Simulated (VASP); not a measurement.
The system is PtICl.

```
Pt I Cl
1.0
     3.81188    0.00000    0.00000
     0.00000    5.33615    0.00000
    -0.07341    0.00000    8.24668
Pt I Cl
2 2 2
Direct
  0.24871 0.25000 0.39415
  0.75129 0.75000 0.60585
  0.75326 0.25000 0.62542
  0.24674 0.75000 0.37458
  0.74386 0.25000 0.16029
  0.25614 0.75000 0.83971
```

```yaml
Program: VASP 6.6.1
Task: relaxation of cell and atoms
Functional: PBE
Potentials_or_basis: VASP PAW PBE potentials, release 64 (Pt, I, Cl)
Cutoff: 600 eV
k_mesh: 3 × 2 × 2
Occupations: gaussian, width 0.15 eV
Spin: no spin polarisation
```

At the start: pressure 1.6 GPa; volume 27.96 Å³/atom.

**Question.** How do energy, volume and symmetry change on relaxing?

**Answer.** Over 10 steps the energy falls by 154.4 meV/atom and the volume is 28.18 Å³/atom (+0.8 %); space group P2_1/m (No. 11, to 0.05 Å).

Step by step:
```
step  energy change (eV)  largest force (eV/Å)  pressure (GPa)  volume (Å³)
   1              0.0000                1.5639            1.57       167.74
   2             -0.6255                1.0921           -1.37       174.03
   3             -0.6856                0.8036           -1.81       176.89
   4             -0.8485                0.4244            0.69       169.79
   5             -0.8485                0.4359            0.76       169.63
   6             -0.9176                0.1326           -0.52       170.67
   7             -0.9215                0.0890           -0.35       170.49
   8             -0.9250                0.0921            0.15       168.90
   9             -0.9250                0.0921            0.12       168.97
  10             -0.9261                0.0318           -0.06       169.11
```

Final structure:
```
Pt I Cl
1.0
     3.95615    0.00000    0.00375
     0.00000    5.62264    0.00000
    -0.06844    0.00000    7.60233
Pt I Cl
2 2 2
Direct
  0.24774 0.25000 0.36862
  0.75226 0.75000 0.63138
  0.75255 0.25000 0.62463
  0.24745 0.75000 0.37537
  0.74420 0.25000 0.17475
  0.25580 0.75000 0.82525
```

Caveat: the k points lie up to 0.56 Å⁻¹ apart in the final cell; the relaxation stopped at a loose force limit of 0.08 eV/Å, so its end isn't a converged minimum.

The PBE cell relaxation behind this (6 atoms in its input) took 12 min of wall time on one MPI rank of Intel Xeon 8259CL. Launch command: `mpirun -np 1 vasp_std > vasp.out`. The host was shared with other jobs.
